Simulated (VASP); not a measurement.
# Se (P3_121) in VASP: single point with PBE

Aim: the single point of Se with PBE.

All numbers are computed with VASP 6.6.1; they aren't measurements. Logs are shortened: lines on timing, memory, paths and dates and some standing lists are left out, and cuts for length are marked.

### 1 The cell of the first run

It takes space group P3_121 (No. 152, trigonal). Conventional cell: a = 4.068 Å, b = 4.068 Å, c = 5.129 Å, α = 90.00°, β = 90.00°, γ = 120.00°. Within 3.2 Å of Se (site symmetry 2) lie 6 Se at 2.44 to 3.20 Å.

### 2 Single point, PBE

Input file INCAR:

```
SYSTEM = Se
  ALGO = Normal
  EDIFF = 1E-6
  ENCUT = 500
  GGA = PE
  GGA_COMPAT = .FALSE.
  ISIF = 2
  ISMEAR = 0
  LASPH = .TRUE.
  LCHARG = .TRUE.
  LELF = .TRUE.
  LREAL = .FALSE.
  LVHAR = .TRUE.
  LWAVE = .FALSE.
  NBANDS = 16
  NELM = 120
  PREC = Accurate
  SIGMA = 0.01
```

Input file KPOINTS:

```
k-points
0
G
  6 6 4
  0 0 0
```

Input file POSCAR:

```
Se
1.0
    4.0677799682      0.0000000000      0.0000000000
   -2.0338899841      3.5228007895      0.0000000000
    0.0000000000      0.0000000000      5.1288531073
Se
3
Direct
    0.2472760461      0.0000000000      0.3333333333
    0.0000000000      0.2472760461      0.6666666667
    0.7527239539      0.7527239539      0.0000000000
```

Potentials or basis: VASP PAW PBE potentials, release 64 (Se).

Launch:

```
$ cat potpaw_PBE.64/Se/POTCAR > POTCAR
$ mpirun -np 1 vasp_std > vasp.out
```

OUTCAR:

```text
SYSTEM = Se
   EDIFF = 1E-6
   ENCUT = 500
   GGA = PE
   ISIF = 2
   ISMEAR = 0
   LASPH = .TRUE.
   LREAL = .FALSE.
   NELM = 120
   PREC = Accurate

 ion  position               nearest neighbor table
   1  0.247  0.000  0.333-   3 2.44   2 2.44
   2  0.000  0.247  0.667-   3 2.44   1 2.44
   3  0.753  0.753  0.000-   1 2.44   2 2.44

  LATTYP: Found a hexagonal cell.
 ALAT       =     4.0677799682
 C/A-ratio  =     1.2608482139

  Lattice vectors:

 A1 = (   4.0677799682,   0.0000000000,   0.0000000000)
 A2 = (  -2.0338899841,   3.5228007895,   0.0000000000)
 A3 = (   0.0000000000,   0.0000000000,   5.1288531073)

Analysis of symmetry for initial positions (statically):
=====================================================================
 Subroutine PRICEL returns:
 Original cell was already a primitive cell.

 Routine SETGRP: Setting up the symmetry group for a
 hexagonal supercell.

 Subroutine GETGRP returns: Found  6 space group operations
 (whereof  2 operations were pure point group operations)
 out of a pool of 24 trial point group operations.

The static configuration has the point symmetry C_2 .
 The point group associated with its full space group is D_3 .

Analysis of symmetry for dynamics (positions and initial velocities):
=====================================================================
 Subroutine PRICEL returns:
 Original cell was already a primitive cell.

 Routine SETGRP: Setting up the symmetry group for a
 hexagonal supercell.

 Subroutine GETGRP returns: Found  6 space group operations
 (whereof  2 operations were pure point group operations)
 out of a pool of 24 trial point group operations.

The dynamic configuration has the point symmetry C_2 .
 The point group associated with its full space group is D_3 .

 Subroutine INISYM returns: Found  6 space group operations
 (whereof  2 operations are pure point group operations),
 and found     1 'primitive' translations

----------------------------------------------------------------------------------------

                                     Primitive cell

  volume of cell :      73.4964

  direct lattice vectors                    reciprocal lattice vectors
     4.067779968  0.000000000  0.000000000     0.245834339  0.141932522  0.000000000
    -2.033889984  3.522800790  0.000000000     0.000000000  0.283865044  0.000000000
     0.000000000  0.000000000  5.128853107     0.000000000  0.000000000  0.194975364

[... 84 lines left out ...]
   EDIFF  = 0.1E-05   stopping-criterion for ELM
   LREAL  =      F    real-space projection
   EDIFFG = 0.1E-04   stopping-criterion for IOM
   NSW    =      0    number of steps for IOM
   IBRION =     -1    ionic relax: 0-MD 1-quasi-New 2-CG
   NFREE  =      0    steps in history (QN), initial steepest desc. (CG)
   ISIF   =      2    stress and relaxation
   ISYM   =      2    0-nonsym 1-usesym 2-fastsym
   POTIM  = 0.5000    time-step for ionic-motion
   TEBEG  =    0.0;   TEEND  =   0.0 temperature during run
   PSTRESS=    0.0 pullay stress
   NELECT =      18.0000    total number of electrons
   NUPDOWN=      -1.0000    fix difference up-down
   EMIN   =  10.00;   EMAX   =-10.00  energy-range for DOS
   EFERMI =   0.00;   METHOD = LEGACY
   ISMEAR =     0;   SIGMA  =   0.01  broadening in eV -4-tet -1-fermi 0-gaus
   EFERMI_NEDOS =   21; number of points for ismear=-14 and -15
   IALGO  =     38    algorithm
   IMIX   =      4    mixing-type and parameters
     AMIX     =   0.40;   BMIX     =  1.00
     AMIX_MAG =   1.60;   BMIX_MAG =  1.00
  volume/ion in A,a.u.               =      24.50       165.33
  Fermi-wavevector in a.u.,A,eV,Ry     =   1.024260  1.935572 14.274001  1.049109
  Thomas-Fermi vector in A             =   2.158038
   LORBIT       =      0    0 simple, 1 ext, 2 COOP (PROOUT), +10 PAW based schemes
   GGA     = PE    functional components
   LHFCALC =     F    Hartree Fock is set to
   AEXX    =    0.0000 exact exchange contribution
   IVDW    =     0    specifies the selected vdW correction
   LEPSILON=     F    determine dielectric tensor
   LRPA    =     F    only Hartree local field effects (RPA)
 non-spin polarized calculation
 Gauss-broadening in eV      SIGMA  =   0.01
  energy-cutoff  :      500.00
  volume of cell :       73.50
 maximum number of plane-waves:      1890
 NGX is ok and might be reduce to    30

 number of electron      17.9999998 magnetization

 Free energy of the ion-electron system (eV)
  ---------------------------------------------------
  ext. energy  EPLUGINS =         0.00000000
  ---------------------------------------------------
  free energy    TOTEN  =       -10.42097485 eV

  energy without entropy =      -10.42097485  energy(sigma->0) =      -10.42097485

 E-fermi :   3.7329     XC(G=0):  -9.4314

 val. band max:        3.6724881355   @ k =   0.3333   0.3333   0.5000
 cond. band min:       4.1977585303   @ k =   0.3333   0.3333   0.5000
 fundamental gap:      0.5252703948
 Fermi energy:         3.7329219659

 k-point     1 :       0.0000    0.0000    0.0000
  band No.  band energies     occupation
      1     -12.2742      2.00000
      2      -8.2320      2.00000
      3      -8.2320      2.00000
      4       0.0442      2.00000
      5       0.2402      2.00000
      6       0.2402      2.00000
[... 433 lines left out ...]
      3      -7.5684      2.00000
      4      -2.2162      2.00000
      5      -1.7605      2.00000
      6      -1.7605      2.00000
[... 8 lines left out ...]
     15      12.2196      0.00000
     16      12.4275      0.00000

------------------------ aborting loop because EDIFF is reached ----------------------------------------

  FORCE on cell =-STRESS in cart. coord.  units (eV):
  Direction    XX          YY          ZZ          XY          YZ          ZX
  --------------------------------------------------------------------------------------
  -------------------------------------------------------------------------------------
  Total        1.1903219      1.1903219      1.1809095      0.0000000     -0.0000000      0.0000000
  in kB       25.9483179     25.9483179     25.7431319      0.0000000     -0.0000000      0.0000000
  external PRESSURE =      25.8799226 kB  Pullay stress =       0.0000000 kB

 VOLUME and BASIS-vectors are now :
 -----------------------------------------------------------------------------
  energy-cutoff  :      500.00
  volume of cell :       73.50
      direct lattice vectors                 reciprocal lattice vectors
     4.067779968  0.000000000  0.000000000     0.245834339  0.141932522  0.000000000
    -2.033889984  3.522800790  0.000000000     0.000000000  0.283865044  0.000000000
     0.000000000  0.000000000  5.128853107     0.000000000  0.000000000  0.194975364

 POSITION                                       TOTAL-FORCE (eV/Angst)
 -----------------------------------------------------------------------------------
      1.00586      0.00000      1.70962         0.012045     -0.000000     -0.000000
     -0.50293      0.87110      3.41924        -0.006023      0.010432      0.000000
      1.53096      2.65170      0.00000        -0.006023     -0.010432      0.000000
 -----------------------------------------------------------------------------------
    total drift:                               -0.000001     -0.000001      0.000000

  FREE ENERGIE OF THE ION-ELECTRON SYSTEM (eV)
  ---------------------------------------------------
  free  energy   TOTEN  =       -10.4209748491 eV

  energy  without entropy=      -10.4209748491  energy(sigma->0) =      -10.42097485
```

Wall time 46 s (1 thread of Intel Xeon 8259CL, shared host); peak memory 0.18 GiB.

What came out:

```yaml
Free_energy: -10.4210 eV
Pressure: 2.6 GPa
Largest_force: 0.012 eV/Å
Band_gap_on_the_k_mesh: 0.53 eV
```

Forces on the atoms (eV/Å):
```
Se   0.012  0.000  0.000
Se  -0.006  0.010  0.000
Se  -0.006 -0.010  0.000
```

A k mesh can miss the band edges. Expect the measured gap to be larger: semilocal functionals such as PBE lack the derivative discontinuity.
